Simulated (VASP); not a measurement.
# MnVO2 (R-3m) in VASP: further runs

The runs below take MnVO2 through single point, with PBE+U.

Program: VASP 6.6.1. These are calculated values, not measurements. Logs are shortened: lines on timing, memory, paths and dates and some standing lists are left out, and cuts for length are marked.

### Step 1. The cell of the first run

Symmetry: R-3m, No. 166, trigonal system. The conventional cell has a = 3.011 Å, b = 3.011 Å, c = 14.748 Å, α = 90.00°, β = 90.00°, γ = 120.00°. Within 2.8 Å of V (site symmetry -3m) lie 6 O at 2.13 Å. Within 2.8 Å of Mn (site symmetry -3m) lie 6 O at 2.13 Å. Within 2.8 Å of O (site symmetry 3m) lie 3 V at 2.13 Å and 3 Mn at 2.13 Å.

### Step 2. Single point, PBE+U, collinear spin, ferrimagnetic start

Contents of INCAR:

```
PREC = Accurate ; ENCUT = 600
EDIFF = 1E-6 ; ISMEAR = -1
SIGMA = 0.1 ; LREAL = F
LASPH = T ; NELM = 200
ALGO = Normal ; ISIF = 2
LWAVE = F ; LCHARG = F
ISPIN = 2 ; MAGMOM = 2.46 -0.9 0.04 0.04
LORBIT = 11 ; LMAXMIX = 4
LDAU = T ; LDAUTYPE = 2
LDAUL = 2 2 -1 ; LDAUU = 4 4 0
LDAUJ = 0 0 0 ; LDAUPRINT = 1
GGA = PE ; NBANDS = 31
GGA_COMPAT = F
```

Contents of KPOINTS:

```
Automatic mesh
0
Gamma
  3 3 3
```

Contents of POSCAR:

```
MnVO2
1.0
    4.2575000000      2.1287500000      2.1287500000
    2.1287500000      4.2575000000      2.1287500000
    2.1287500000      2.1287500000      4.2575000000
V Mn O
1 1 2
Direct
    0.0000000000      0.0000000000      0.0000000000
    0.5000000000      0.5000000000      0.5000000000
    0.2500000000      0.2500000000      0.2500000000
    0.7500000000      0.7500000000      0.7500000000
```

Potentials or basis: VASP PAW PBE potentials, release 64 (V_sv, Mn_pv, O).

Command:

```sh
cat potpaw_PBE.64/V_sv/POTCAR potpaw_PBE.64/Mn_pv/POTCAR potpaw_PBE.64/O/POTCAR > POTCAR
mpirun -np 1 vasp_std > vasp.out
```

OUTCAR:

```text
PREC = Accurate
   ENCUT = 600
   EDIFF = 1E-6
   ISMEAR = -1
   LREAL = F
   LASPH = T
   NELM = 200
   ISIF = 2
   ISPIN = 2
   LORBIT = 11
   GGA = PE

 ion  position               nearest neighbor table
   1  0.000  0.000  0.000-   4 2.13   4 2.13   4 2.13   3 2.13   3 2.13   3 2.13   2 3.01   2 3.01
                             2 3.01   2 3.01   2 3.01   2 3.01
   2  0.500  0.500  0.500-   3 2.13   3 2.13   3 2.13   4 2.13   4 2.13   4 2.13   1 3.01   1 3.01
                             1 3.01   1 3.01   1 3.01   1 3.01
   3  0.250  0.250  0.250-   1 2.13   1 2.13   1 2.13   2 2.13   2 2.13   2 2.13
   4  0.750  0.750  0.750-   2 2.13   2 2.13   2 2.13   1 2.13   1 2.13   1 2.13

  LATTYP: Found a trigonal (rhomboedric) cell.
 ALAT       =     5.2143512899
 COS(alpha) =     0.8333333333

  Lattice vectors:

 A1 = (   4.2575000000,   2.1287500000,   2.1287500000)
 A2 = (   2.1287500000,   4.2575000000,   2.1287500000)
 A3 = (   2.1287500000,   2.1287500000,   4.2575000000)

Analysis of symmetry for initial positions (statically):
=====================================================================
 Subroutine PRICEL returns:
 Original cell was already a primitive cell.

 Routine SETGRP: Setting up the symmetry group for a
 trigonal (rhombohedral) supercell.

 Subroutine GETGRP returns: Found 12 space group operations
 (whereof 12 operations were pure point group operations)
 out of a pool of 12 trial point group operations.

The static configuration has the point symmetry D_3d.

Analysis of symmetry for dynamics (positions and initial velocities):
=====================================================================
 Subroutine PRICEL returns:
 Original cell was already a primitive cell.

 Routine SETGRP: Setting up the symmetry group for a
 trigonal (rhombohedral) supercell.

 Subroutine GETGRP returns: Found 12 space group operations
 (whereof 12 operations were pure point group operations)
 out of a pool of 12 trial point group operations.

The dynamic configuration has the point symmetry D_3d.

Analysis of structural, dynamic, and magnetic symmetry:
=====================================================================
 Subroutine PRICEL returns:
 Original cell was already a primitive cell.

 Routine SETGRP: Setting up the symmetry group for a
 trigonal (rhombohedral) supercell.

 Subroutine GETGRP returns: Found 12 space group operations
 (whereof 12 operations were pure point group operations)
 out of a pool of 12 trial point group operations.

The overall configuration has the point symmetry D_3d.

 Subroutine INISYM returns: Found 12 space group operations
 (whereof 12 operations are pure point group operations),
 and found     1 'primitive' translations

----------------------------------------------------------------------------------------

                                     Primitive cell

  volume of cell :      38.5864

  direct lattice vectors                    reciprocal lattice vectors
     4.257500000  2.128750000  2.128750000     0.352319436 -0.117439812 -0.117439812
     2.128750000  4.257500000  2.128750000    -0.117439812  0.352319436 -0.117439812
     2.128750000  2.128750000  4.257500000    -0.117439812 -0.117439812  0.352319436

  length of vectors
     5.214351290  5.214351290  5.214351290     0.389503792  0.389503792  0.389503792

  position of ions in fractional coordinates (direct lattice)
     0.000000000  0.000000000  0.000000000
     0.500000000  0.500000000  0.500000000
     0.250000000  0.250000000  0.250000000
[... 130 lines left out ...]
  o =  0.1117  v =  0.0000  0.0000  0.0000  0.0000  0.0000 -0.0256  0.0136 -0.9988  0.0120  0.0381      0.0000  0.0000  0.0000  0.0000  0.0000  0.0000  0.0000  0.0000  0.0000  0.0000
  o =  0.1117  v =  0.0000  0.0000  0.0000  0.0000  0.0000  0.0010  0.0217  0.0381 -0.0227  0.9988      0.0000  0.0000  0.0000  0.0000  0.0000  0.0000  0.0000  0.0000  0.0000  0.0000
  o =  0.1234  v =  0.0125 -0.0095 -0.9577 -0.0030  0.2875  0.0000  0.0000  0.0000  0.0000  0.0000      0.0000  0.0000  0.0000  0.0000  0.0000  0.0000  0.0000  0.0000  0.0000  0.0000
  o =  0.1234  v =  0.0037  0.0089 -0.2875 -0.0127 -0.9577  0.0000  0.0000  0.0000  0.0000  0.0000      0.0000  0.0000  0.0000  0.0000  0.0000  0.0000  0.0000  0.0000  0.0000  0.0000
  o =  0.8832  v = -0.5774 -0.5774  0.0000 -0.5774  0.0000  0.0000  0.0000  0.0000  0.0000  0.0000      0.0000  0.0000  0.0000  0.0000  0.0000  0.0000  0.0000  0.0000  0.0000  0.0000
  o =  0.8870  v = -0.0716 -0.6685 -0.0014  0.7401 -0.0159  0.0000  0.0000  0.0000  0.0000  0.0000      0.0000  0.0000  0.0000  0.0000  0.0000  0.0000  0.0000  0.0000  0.0000  0.0000
  o =  0.8870  v =  0.8132 -0.4686  0.0159 -0.3446 -0.0014  0.0000  0.0000  0.0000  0.0000  0.0000      0.0000  0.0000  0.0000  0.0000  0.0000  0.0000  0.0000  0.0000  0.0000  0.0000

atom =   2  type =  2  l = 2

 onsite density matrix

spin component  1

  0.0359 -0.0004  0.0035 -0.0004 -0.0000
 -0.0004  0.0359 -0.0017 -0.0004  0.0030
  0.0035 -0.0017  0.0906 -0.0017 -0.0000
 -0.0004 -0.0004 -0.0017  0.0359 -0.0030
 -0.0000  0.0030 -0.0000 -0.0030  0.0906

spin component  2

  0.9348 -0.0001 -0.0009 -0.0001  0.0000
 -0.0001  0.9348  0.0004 -0.0001 -0.0008
 -0.0009  0.0004  0.9887  0.0004  0.0000
 -0.0001 -0.0001  0.0004  0.9348  0.0008
  0.0000 -0.0008  0.0000  0.0008  0.9887

 occupancies and eigenvectors

  o =  0.0350  v = -0.5774 -0.5774  0.0000 -0.5774 -0.0000  0.0000  0.0000  0.0000  0.0000  0.0000      0.0000  0.0000  0.0000  0.0000  0.0000  0.0000  0.0000  0.0000  0.0000  0.0000
  o =  0.0360  v =  0.8099 -0.3337 -0.0775 -0.4761 -0.0079  0.0000  0.0000  0.0000  0.0000  0.0000      0.0000  0.0000  0.0000  0.0000  0.0000  0.0000  0.0000  0.0000  0.0000  0.0000
  o =  0.0360  v = -0.0822  0.7425  0.0079 -0.6603 -0.0775  0.0000  0.0000  0.0000  0.0000  0.0000      0.0000  0.0000  0.0000  0.0000  0.0000  0.0000  0.0000  0.0000  0.0000  0.0000
  o =  0.0910  v =  0.0636 -0.0313  0.9969 -0.0323  0.0097  0.0000  0.0000  0.0000  0.0000  0.0000      0.0000  0.0000  0.0000  0.0000  0.0000  0.0000  0.0000  0.0000  0.0000  0.0000
  o =  0.0910  v = -0.0006  0.0554 -0.0097 -0.0548  0.9969  0.0000  0.0000  0.0000  0.0000  0.0000      0.0000  0.0000  0.0000  0.0000  0.0000  0.0000  0.0000  0.0000  0.0000  0.0000
  o =  0.9346  v =  0.0000  0.0000  0.0000  0.0000  0.0000 -0.5774 -0.5774 -0.0000 -0.5774 -0.0000      0.0000  0.0000  0.0000  0.0000  0.0000  0.0000  0.0000  0.0000  0.0000  0.0000
  o =  0.9349  v =  0.0000  0.0000  0.0000  0.0000  0.0000 -0.8022  0.5320 -0.0198  0.2702  0.0037      0.0000  0.0000  0.0000  0.0000  0.0000  0.0000  0.0000  0.0000  0.0000  0.0000
  o =  0.9349  v =  0.0000  0.0000  0.0000  0.0000  0.0000 -0.1512 -0.6191 -0.0037  0.7703 -0.0198      0.0000  0.0000  0.0000  0.0000  0.0000  0.0000  0.0000  0.0000  0.0000  0.0000
  o =  0.9887  v =  0.0000  0.0000  0.0000  0.0000  0.0000  0.0000 -0.0142  0.0000  0.0142  0.9998      0.0000  0.0000  0.0000  0.0000  0.0000  0.0000  0.0000  0.0000  0.0000  0.0000
  o =  0.9887  v =  0.0000  0.0000  0.0000  0.0000  0.0000 -0.0164  0.0082  0.9998  0.0082 -0.0000      0.0000  0.0000  0.0000  0.0000  0.0000  0.0000  0.0000  0.0000  0.0000  0.0000

 number of electron      38.0000007 magnetization      -1.9999025

 Free energy of the ion-electron system (eV)
  ---------------------------------------------------
  ext. energy  EPLUGINS =         0.00000000
  ---------------------------------------------------
  free energy    TOTEN  =       -30.38595492 eV

  energy without entropy =      -30.38593058  energy(sigma->0) =      -30.38594275

 E-fermi :  10.1749     XC(G=0): -12.6198

 val. band max:        9.0988045050   @ k =   0.3333   0.0000   0.0000
 cond. band min:      11.0175898011   @ k =   0.0000   0.0000   0.0000
 fundamental gap:      1.9187852961
 Fermi energy:        10.1749122008

 spin component 1

 k-point     1 :       0.0000    0.0000    0.0000
  band No.  band energies     occupation
      1     -54.8642      1.00000
      2     -35.9187      1.00000
      3     -35.8545      1.00000
      4     -35.8545      1.00000
      5     -28.8668      1.00000
      6     -28.6605      1.00000
[... 193 lines left out ...]
     30      22.6218      0.00000
     31      23.1603      0.00000
 Fermi energy:        10.1749122008

 spin component 2

 k-point     1 :       0.0000    0.0000    0.0000
  band No.  band energies     occupation
      1     -52.3350      1.00000
      2     -40.7841      1.00000
      3     -40.7166      1.00000
      4     -40.7166      1.00000
      5     -26.3971      1.00000
      6     -26.1386      1.00000
[... 193 lines left out ...]
     30      22.5651      0.00000
     31      23.4072      0.00000

------------------------ aborting loop because EDIFF is reached ----------------------------------------

  FORCE on cell =-STRESS in cart. coord.  units (eV):
  Direction    XX          YY          ZZ          XY          YZ          ZX
  --------------------------------------------------------------------------------------
  -------------------------------------------------------------------------------------
  Total        7.0504285      7.0504285      7.0504285     -0.8847399     -0.8847399     -0.8847399
  in kB      292.7467757    292.7467757    292.7467757    -36.7360305    -36.7360305    -36.7360305
  external PRESSURE =     292.7467757 kB  Pullay stress =       0.0000000 kB

 VOLUME and BASIS-vectors are now :
 -----------------------------------------------------------------------------
  energy-cutoff  :      600.00
  volume of cell :       38.59
      direct lattice vectors                 reciprocal lattice vectors
     4.257500000  2.128750000  2.128750000     0.352319436 -0.117439812 -0.117439812
     2.128750000  4.257500000  2.128750000    -0.117439812  0.352319436 -0.117439812
     2.128750000  2.128750000  4.257500000    -0.117439812 -0.117439812  0.352319436

 POSITION                                       TOTAL-FORCE (eV/Angst)
 -----------------------------------------------------------------------------------
      0.00000      0.00000      0.00000         0.000000      0.000000      0.000000
      4.25750      4.25750      4.25750         0.000000      0.000000      0.000000
      2.12875      2.12875      2.12875         0.270957      0.270957      0.270957
      6.38625      6.38625      6.38625        -0.270957     -0.270957     -0.270957
 -----------------------------------------------------------------------------------
    total drift:                                0.000000     -0.000000     -0.000000

  FREE ENERGIE OF THE ION-ELECTRON SYSTEM (eV)
  ---------------------------------------------------
  free  energy   TOTEN  =       -30.3859549222 eV

  energy  without entropy=      -30.3859305755  energy(sigma->0) =      -30.38594275

 total charge

# of ion       s       p       d       tot
------------------------------------------
    1        2.179   6.166   3.180  11.524
    2        0.225   6.229   5.047  11.500
    3        1.544   3.548   0.000   5.092
    4        1.544   3.548   0.000   5.092
--------------------------------------------------
tot          5.492  19.490   8.227  33.209

 magnetization (x)

# of ion       s       p       d       tot
------------------------------------------
    1        0.015   0.013   2.590   2.617
    2       -0.025  -0.028  -4.483  -4.535
    3       -0.013  -0.056   0.000  -0.069
    4       -0.013  -0.056   0.000  -0.069
--------------------------------------------------
tot         -0.037  -0.127  -1.894  -2.057
```

Run time: 2.4 min. Hardware: 1 thread of AMD EPYC 7R43 (Zen 3), shared host; peak memory 0.27 GiB.

Results:

```yaml
Free_energy: -30.3860 eV
Pressure: 29.3 GPa
Largest_force: 0.469 eV/Å
Band_gap_on_the_k_mesh: 1.92 eV (least direct gap 2.54 eV)
Net_moment: -2.00 μB per cell
Site_moments: V +2.62; Mn -4.54; O -0.07 μB
Valence_electrons_inside_the_program's_atomic_spheres: V 11.52; Mn 11.50; O 5.09
```

Forces in eV/Å, atoms in the order of the input:
```
V    0.000  0.000  0.000
Mn   0.000  0.000  0.000
O    0.271  0.271  0.271
O   -0.271 -0.271 -0.271
```

Stress tensor (GPa, compression positive):
```
29.27 -3.67 -3.67
-3.67 29.27 -3.67
-3.67 -3.67 29.27
```

Levels at points of the mesh, in eV from the valence-band top:
Spin up:
```
           k point  band 16  band 17  band 18  band 19  band 20  band 21
(0.00, 0.00, 0.00)    -1.17    -1.17    -1.00     2.03     3.05     3.05
```
Spin down:
```
           k point  band 17  band 18  band 19  band 20  band 21  band 22  band 23  band 24
(0.00, 0.00, 0.00)    -3.38    -3.38    -1.79    -1.79     1.92     4.62     4.89     4.89
```

Eigenvalues of the final occupation matrices:
```csv
site,spin,trace,eigenvalues
site 1 d,1,2.90,0.12 0.12 0.88 0.89 0.89
site 1 d,2,0.30,0.03 0.03 0.03 0.11 0.11
site 2 d,1,0.29,0.04 0.04 0.04 0.09 0.09
site 2 d,2,4.78,0.93 0.93 0.93 0.99 0.99
```

Caveat: the k points lie up to 0.82 Å⁻¹ apart, too coarse for converged energies, forces and pressures; a cell with one magnetic atom can't hold antiferromagnetic order, which such compounds often take. The state reached can hang on the start; a lower one may exist.

### Step 3. Single point, PBE+U, collinear spin, ferrimagnetic start

INCAR, as its differences from that of step 2:

```diff
@@ -6,3 +6,3 @@
 LWAVE = F ; LCHARG = F
-ISPIN = 2 ; MAGMOM = 2.46 -0.9 0.04 0.04
+ISPIN = 2 ; MAGMOM = -2.46 0.9 -0.04 -0.04
 LORBIT = 11 ; LMAXMIX = 4
```

KPOINTS is that of step 2.

POSCAR is that of step 2.

Potentials or basis: VASP PAW PBE potentials, release 64 (V_sv, Mn_pv, O).

Command:

```sh
cat potpaw_PBE.64/V_sv/POTCAR potpaw_PBE.64/Mn_pv/POTCAR potpaw_PBE.64/O/POTCAR > POTCAR
mpirun -np 1 vasp_std > vasp.out
```

Wall time 2 min (1 thread of AMD EPYC 7R43 (Zen 3), shared host); peak memory 0.27 GiB.

Results (log left out):

```
Free energy                                           : -30.3860 eV
Pressure                                              : 29.3 GPa
Largest force                                         : 0.469 eV/Å
Band gap on the k mesh                                : 1.92 eV (least direct gap 2.54 eV)
Net moment                                            : 2.00 μB per cell
Site moments                                          : V -2.62; Mn +4.54; O +0.07 μB
Valence electrons inside the program's atomic spheres : V 11.52; Mn 11.50; O 5.09
```

Forces in eV/Å, atoms in the order of the input:
```
V    0.000  0.000  0.000
Mn   0.000  0.000  0.000
O    0.271  0.271  0.271
O   -0.271 -0.271 -0.271
```

Stress tensor (GPa, compression positive):
```
29.27 -3.67 -3.67
-3.67 29.27 -3.67
-3.67 -3.67 29.27
```

Levels at points of the mesh, in eV from the valence-band top:
Spin up:
| k point | band 18 | band 19 | band 20 | band 21 | band 22 | band 23 |
| --- | --- | --- | --- | --- | --- | --- |
| (0.00, 0.00, 0.00) | -3.38 | -1.79 | -1.79 | 1.92 | 4.62 | 4.89 |
Spin down:
| k point | band 15 | band 16 | band 17 | band 18 | band 19 | band 20 | band 21 | band 22 |
| --- | --- | --- | --- | --- | --- | --- | --- | --- |
| (0.00, 0.00, 0.00) | -3.25 | -1.17 | -1.17 | -1.00 | 2.03 | 3.05 | 3.05 | 3.61 |

Eigenvalues of the final occupation matrices:
```
    site  spin  trace               eigenvalues
site 1 d     1   0.30  0.03 0.03 0.03 0.11 0.11
site 1 d     2   2.90  0.12 0.12 0.88 0.89 0.89
site 2 d     1   4.78  0.93 0.93 0.93 0.99 0.99
site 2 d     2   0.29  0.04 0.04 0.04 0.09 0.09
```

Caveat: the k points lie up to 0.82 Å⁻¹ apart, too coarse for converged energies, forces and pressures; a cell with one magnetic atom can't hold antiferromagnetic order, which such compounds often take. A k mesh can miss the band edges.
